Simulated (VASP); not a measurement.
# TaN (Fm-3m) in VASP: notebook

Runs on TaN. Level: PBE. Tasks: relaxation of cell and atoms, single point.

All numbers are computed with VASP 6.6.1; they aren't measurements. Logs are shortened: lines on timing, memory, paths and dates and some standing lists are left out, and cuts for length are marked.

**1. The cell of the first run**

It takes space group Fm-3m (No. 225, cubic). Conventional cell: a = 4.358 Å, b = 4.358 Å, c = 4.358 Å, α = 90.00°, β = 90.00°, γ = 90.00°. Within 2.9 Å of Ta (site symmetry m-3m) lie 6 N at 2.18 Å. Within 2.9 Å of N (site symmetry m-3m) lie 6 Ta at 2.18 Å.

**2. Relaxation of cell and atoms, PBE, target pressure 10 GPa, at which the enthalpy is minimised**

INCAR

```
SYSTEM = TaN
PREC = Accurate ; ENCUT = 600
EDIFF = 1E-7 ; ISMEAR = 1
SIGMA = 0.1 ; LREAL = .FALSE.
LASPH = .TRUE. ; NELM = 120
ALGO = Normal ; ISIF = 3
LWAVE = .FALSE. ; LCHARG = .FALSE.
GGA = PE ; IBRION = 2
NSW = 80 ; EDIFFG = -0.01
PSTRESS = 100.0 ; GGA_COMPAT = .FALSE.
NELMIN = 4
```

KPOINTS

```
Automatic mesh
0
G
  10 10 10
  0 0 0
```

POSCAR

```
TaN
1.0
    0.0000000000      2.1790000000      2.1790000000
    2.1790000000      0.0000000000      2.1790000000
    2.1790000000      2.1790000000      0.0000000000
Ta N
1 1
Direct
    0.5000000000      0.5000000000      0.5000000000
    0.0000000000      0.0000000000      0.0000000000
```

Potentials or basis: VASP PAW PBE potentials, release 64 (Ta_pv, N).

Started as:

```
$ cat potpaw_PBE.64/Ta_pv/POTCAR potpaw_PBE.64/N/POTCAR > POTCAR
$ mpirun -np 1 vasp_std > vasp.out
```

OUTCAR:

```text
SYSTEM = TaN
   PREC = Accurate
   ENCUT = 600
   EDIFF = 1E-7
   ISMEAR = 1
   LREAL = .FALSE.
   LASPH = .TRUE.
   NELM = 120
   ISIF = 3
   GGA = PE
   IBRION = 2
   NSW = 80
   EDIFFG = -0.01
   PSTRESS = 100.0
   NELMIN = 4

 ion  position               nearest neighbor table
   1  0.500  0.500  0.500-   2 2.18   2 2.18   2 2.18   2 2.18   2 2.18   2 2.18
   2  0.000  0.000  0.000-   1 2.18   1 2.18   1 2.18   1 2.18   1 2.18   1 2.18

  LATTYP: Found a face centered cubic cell.
 ALAT       =     4.3580000000

  Lattice vectors:

 A1 = (   0.0000000000,   2.1790000000,   2.1790000000)
 A2 = (   2.1790000000,   0.0000000000,   2.1790000000)
 A3 = (   2.1790000000,   2.1790000000,   0.0000000000)

Analysis of symmetry for initial positions (statically):
=====================================================================
 Subroutine PRICEL returns:
 Original cell was already a primitive cell.

 Routine SETGRP: Setting up the symmetry group for a
 face centered cubic supercell.

 Subroutine GETGRP returns: Found 48 space group operations
 (whereof 48 operations were pure point group operations)
 out of a pool of 48 trial point group operations.

The static configuration has the point symmetry O_h .

Analysis of symmetry for dynamics (positions and initial velocities):
=====================================================================
 Subroutine PRICEL returns:
 Original cell was already a primitive cell.

 Routine SETGRP: Setting up the symmetry group for a
 face centered cubic supercell.

 Subroutine GETGRP returns: Found 48 space group operations
 (whereof 48 operations were pure point group operations)
 out of a pool of 48 trial point group operations.

The dynamic configuration has the point symmetry O_h .

 Subroutine INISYM returns: Found 48 space group operations
 (whereof 48 operations are pure point group operations),
 and found     1 'primitive' translations

----------------------------------------------------------------------------------------

                                     Primitive cell

  volume of cell :      20.6920

  direct lattice vectors                    reciprocal lattice vectors
     0.000000000  2.179000000  2.179000000    -0.229463056  0.229463056  0.229463056
     2.179000000  0.000000000  2.179000000     0.229463056 -0.229463056  0.229463056
     2.179000000  2.179000000  0.000000000     0.229463056  0.229463056 -0.229463056

  length of vectors
     3.081571352  3.081571352  3.081571352     0.397441672  0.397441672  0.397441672

  position of ions in fractional coordinates (direct lattice)
     0.500000000  0.500000000  0.500000000
     0.000000000  0.000000000  0.000000000

  ion indices of the primitive-cell ions
   primitive index   ion index
                 1           1
                 2           2

----------------------------------------------------------------------------------------

 KPOINTS: Automatic mesh

Automatic generation of k-mesh.
 Grid dimensions read from file:
 generate k-points for:   10   10   10

 Generating k-lattice:

  Cartesian coordinates                     Fractional coordinates (reciprocal lattice)
    -0.022946306  0.022946306  0.022946306     0.100000000  0.000000000  0.000000000
     0.022946306 -0.022946306  0.022946306     0.000000000  0.100000000  0.000000000
     0.022946306  0.022946306 -0.022946306     0.000000000  0.000000000  0.100000000

  Length of vectors
     0.039744167  0.039744167  0.039744167

  Shift w.r.t. Gamma in fractional coordinates (k-lattice)
     0.000000000  0.000000000  0.000000000

 Subroutine IBZKPT returns following result:
 ===========================================

 Found     47 irreducible k-points:

 Following reciprocal coordinates:
            Coordinates               Weight
  0.000000  0.000000  0.000000      1.000000
  0.100000  0.000000  0.000000      8.000000
  0.200000  0.000000  0.000000      8.000000
  0.300000  0.000000  0.000000      8.000000
  0.400000  0.000000  0.000000      8.000000
  0.500000  0.000000  0.000000      4.000000
[... 16 lines left out ...]
  0.300000  0.300000  0.000000      6.000000
  0.400000  0.300000  0.000000     24.000000
 [... further k-points ...]
   k-points           NKPTS =     47   k-points in BZ     NKDIM =     47   number of bands    NBANDS=     12
   number of dos      NEDOS =    301   number of ions     NIONS =      2
   total plane-waves  NPLWV =  21952
   dimension x,y,z NGX =    28 NGY =   28 NGZ =   28
   dimension x,y,z NGXF=    56 NGYF=   56 NGZF=   56
   ions per type =               1   1
   NGX,Y,Z   is equivalent  to a cutoff of  15.11, 15.11, 15.11 a.u.
   NGXF,Y,Z  is equivalent  to a cutoff of  30.21, 30.21, 30.21 a.u.
 SYSTEM =  TaN
   PREC   = accura    normal or accurate (medium, high low for compatibility)
   ISTART =      0    job   : 0-new  1-cont  2-samecut
   ICHARG =      2    charge: 1-file 2-atom 10-const
   ISPIN  =      1    spin polarized calculation?
   LNONCOLLINEAR =      F non collinear calculations
   LSORBIT =      F    spin-orbit coupling
   LASPH  =      T    aspherical Exc in radial PAW
   ENCUT  =  600.0 eV  44.10 Ry    6.64 a.u.   6.15  6.15  6.15*2*pi/ulx,y,z
   NELM   =    120;   NELMIN=  4; NELMDL= -5     # of ELM steps
   EDIFF  = 0.1E-06   stopping-criterion for ELM
   LREAL  =      F    real-space projection
   EDIFFG = -.1E-01   stopping-criterion for IOM
   NSW    =     80    number of steps for IOM
   IBRION =      2    ionic relax: 0-MD 1-quasi-New 2-CG
   NFREE  =      1    steps in history (QN), initial steepest desc. (CG)
   ISIF   =      3    stress and relaxation
   ISYM   =      2    0-nonsym 1-usesym 2-fastsym
   POTIM  = 0.5000    time-step for ionic-motion
   TEBEG  =    0.0;   TEEND  =   0.0 temperature during run
   PSTRESS=  100.0 pullay stress
   NELECT =      16.0000    total number of electrons
   NUPDOWN=      -1.0000    fix difference up-down
   EMIN   =  10.00;   EMAX   =-10.00  energy-range for DOS
   EFERMI =   0.00;   METHOD = LEGACY
   ISMEAR =     1;   SIGMA  =   0.10  broadening in eV -4-tet -1-fermi 0-gaus
   EFERMI_NEDOS =   21; number of points for ismear=-14 and -15
   IALGO  =     38    algorithm
   IMIX   =      4    mixing-type and parameters
     AMIX     =   0.40;   BMIX     =  1.00
     AMIX_MAG =   1.60;   BMIX_MAG =  1.00
  volume/ion in A,a.u.               =      10.35        69.82
  Fermi-wavevector in a.u.,A,eV,Ry     =   1.502615  2.839530 30.719922  2.257851
  Thomas-Fermi vector in A             =   2.613832
   LORBIT       =      0    0 simple, 1 ext, 2 COOP (PROOUT), +10 PAW based schemes
   GGA     = PE    functional components
   LHFCALC =     F    Hartree Fock is set to
   AEXX    =    0.0000 exact exchange contribution
   IVDW    =     0    specifies the selected vdW correction
   LEPSILON=     F    determine dielectric tensor
   LRPA    =     F    only Hartree local field effects (RPA)
 conjugate gradient relaxation of ions
 non-spin polarized calculation
 Methfessel and Paxton  Order N= 1 SIGMA  =   0.10
  energy-cutoff  :      600.00
  volume of cell :       20.69
 maximum number of plane-waves:       701
 NGX is ok and might be reduce to    28

--------------------------------------- Ionic step        1  -------------------------------------------

 number of electron      16.0000001 magnetization

 Free energy of the ion-electron system (eV)
  ---------------------------------------------------
  ext. energy  EPLUGINS =         0.00000000
  ---------------------------------------------------
  free energy    TOTEN  =       -21.79927273 eV

  energy without entropy =      -21.79917722  energy(sigma->0) =      -21.79924089

------------------------ aborting loop because EDIFF is reached ----------------------------------------

  FORCE on cell =-STRESS in cart. coord.  units (eV):
  Direction    XX          YY          ZZ          XY          YZ          ZX
  --------------------------------------------------------------------------------------
  -------------------------------------------------------------------------------------
  Total        1.9761688      1.9761688      1.9761688     -0.0000000     -0.0000000      0.0000000
  in kB      153.0146203    153.0146203    153.0146203     -0.0000000     -0.0000000      0.0000000
  external PRESSURE =      53.0146203 kB  Pullay stress =     100.0000000 kB
[... 61 lines left out ...]
  enthalpy is  TOTEN    =       -20.4824603752 eV   P V=        1.3565410361

--------------------------------------- Ionic step        3  -------------------------------------------

 number of electron      16.0000000 magnetization

 Free energy of the ion-electron system (eV)
  ---------------------------------------------------
  ext. energy  EPLUGINS =         0.00000000
  ---------------------------------------------------
  free energy    TOTEN  =       -21.82198679 eV

  energy without entropy =      -21.82190860  energy(sigma->0) =      -21.82196073

 E-fermi :   9.7346     XC(G=0): -13.5128

 val. band max:        9.6278703614   @ k =  -0.2000   0.2000   0.0000
 cond. band min:       9.7585709205   @ k =   0.0000   0.0000   0.0000
 fundamental gap:      0.1307005590
 Fermi energy:         9.7346357102

 k-point     1 :       0.0000    0.0000    0.0000
  band No.  band energies     occupation
      1     -26.0693      2.00000
      2     -26.0693      2.00000
      3     -26.0693      2.00000
      4      -9.2656      2.00000
      5       5.8484      2.00000
      6       5.8484      2.00000
      7       5.8484      2.00000
      8       7.5493      2.00000
      9       7.5493      2.00000
     10       7.5493      2.00000
     11       9.7586      0.60747
     12       9.7586      0.60746
[... 331 lines left out ...]
 k-point    24 :       0.4000    0.3000    0.0000
  band No.  band energies     occupation
      1     -26.7058      2.00000
      2     -26.3226      2.00000
      3     -26.2956      2.00000
      4      -7.6825      2.00000
      5       1.6878      2.00000
      6       3.7434      2.00000
      7       4.4514      2.00000
      8       5.7744      2.00000
      9      11.9132      0.00000
     10      12.6808      0.00000
     11      12.7619      0.00000
     12      13.7084      0.00000

 [... further k-points ...]

------------------------ aborting loop because EDIFF is reached ----------------------------------------

  FORCE on cell =-STRESS in cart. coord.  units (eV):
  Direction    XX          YY          ZZ          XY          YZ          ZX
  --------------------------------------------------------------------------------------
  -------------------------------------------------------------------------------------
  Total        1.3022410      1.3022410      1.3022410      0.0000000     -0.0000000      0.0000000
  in kB       99.4419547     99.4419547     99.4419547      0.0000000     -0.0000000      0.0000000
  external PRESSURE =      -0.5580453 kB  Pullay stress =     100.0000000 kB
[... 17 lines left out ...]
  FREE ENERGIE OF THE ION-ELECTRON SYSTEM (eV)
  ---------------------------------------------------
  free  energy   TOTEN  =       -21.8219867906 eV

  energy  without entropy=      -21.8219086036  energy(sigma->0) =      -21.82196073

  enthalpy is  TOTEN    =       -20.5124379279 eV   P V=        1.3095488627

 reached required accuracy - stopping structural energy minimisation
```

Wall time 44 s (1 thread of Intel Xeon (Emerald Rapids), shared host); peak memory 0.17 GiB.

Results:

| Item | Value |
| --- | --- |
| Free energy | -21.8220 eV |
| Relaxed volume | 10.49 Å³/atom |
| Relaxed cell | a = 3.096 Å, b = 3.096 Å, c = 3.096 Å, α = 60.00°, β = 60.00°, γ = 60.00° |
| Space group after relaxing (to 0.1 Å) | Fm-3m (No. 225) |
| Energy change on relaxing (the run minimises the enthalpy) | -11.4 meV/atom |
| Ionic steps | 3 |
| Pressure after relaxing | 9.9 GPa |
| Band gap on the k mesh | zero (bands 8 and 9 overlap by 4.09 eV) |

The path:
```tsv
step	energy change (eV)	largest force (eV/Å)	pressure (GPa)	volume (Å³)
1	0.0000	0.0000	15.30	20.69
2	-0.0397	0.0000	-2.29	21.73
3	-0.0227	0.0000	9.94	20.98
```

Final structure:
```xyz
2
Lattice="0.0000 2.1891 2.1891 2.1891 0.0000 2.1891 2.1891 2.1891 0.0000" Properties=species:S:1:pos:R:3 pbc="T T T"
Ta    2.1891    2.1891    2.1891
N     0.0000    0.0000    0.0000
```

Caveat: the cell is relaxed towards a set pressure, so the run minimises the enthalpy, not the energy; the highest band is partly filled, so the run has too few bands; spin-orbit coupling is left out, which moves the levels of the heavy elements. Zero-point motion and thermal expansion aren't in these numbers.

**3. Single point, PBE**

This run uses another cell than the first one, of 10.47 Å³/atom.

INCAR

```
PREC = Accurate ; ENCUT = 600
EDIFF = 1E-6 ; ISMEAR = 1
SIGMA = 0.1 ; LREAL = False
LASPH = True ; NELM = 120
ALGO = Normal ; ISIF = 2
LWAVE = False ; LCHARG = False
GGA = PE ; NBANDS = 15
GGA_COMPAT = False
```

KPOINTS

```
regular mesh
0
Gamma
  10 10 10
```

POSCAR

```
TaN
1.0
    0.0000000000      2.1873398172      2.1873398172
    2.1873398172      0.0000000000      2.1873398172
    2.1873398172      2.1873398172      0.0000000000
Ta N
1 1
Direct
    0.5000000000      0.5000000000      0.5000000000
    0.0000000000      0.0000000000      0.0000000000
```

Potentials or basis: VASP PAW PBE potentials, release 64 (Ta_pv, N).

Started as:

```
$ cat potpaw_PBE.64/Ta_pv/POTCAR potpaw_PBE.64/N/POTCAR > POTCAR
$ mpirun -np 1 vasp_std > vasp.out
```

Wall time 27 s (1 thread of Intel Xeon 8481C, shared host); peak memory 0.17 GiB.

Results (log left out):

| Property | Result |
| --- | --- |
| Free energy | -21.8190 eV |
| Pressure | 10.8 GPa |
| Band gap on the k mesh | zero (bands 8 and 9 overlap by 4.10 eV) |

Levels at points of the mesh, in eV from the Fermi level:
```tsv
k point	band 5	band 6	band 7	band 8	band 9	band 10	band 11	band 12
(0.00, 0.00, 0.00)	-3.89	-3.89	-3.89	-2.19	-2.19	-2.19	0.02	0.02
(0.50, 0.00, 0.00)	-10.54	-7.72	-7.72	1.91	1.91	2.01	3.84	7.66
(0.50, 0.50, 0.00)	-6.71	-5.62	-4.70	-4.70	2.12	3.59	3.59	4.66
```

Caveat: the cell stands under pressure; spin-orbit coupling is left out, which moves the levels of the heavy elements.

The gap in the log of VASP goes by the Fermi energy; the results here count the filled bands.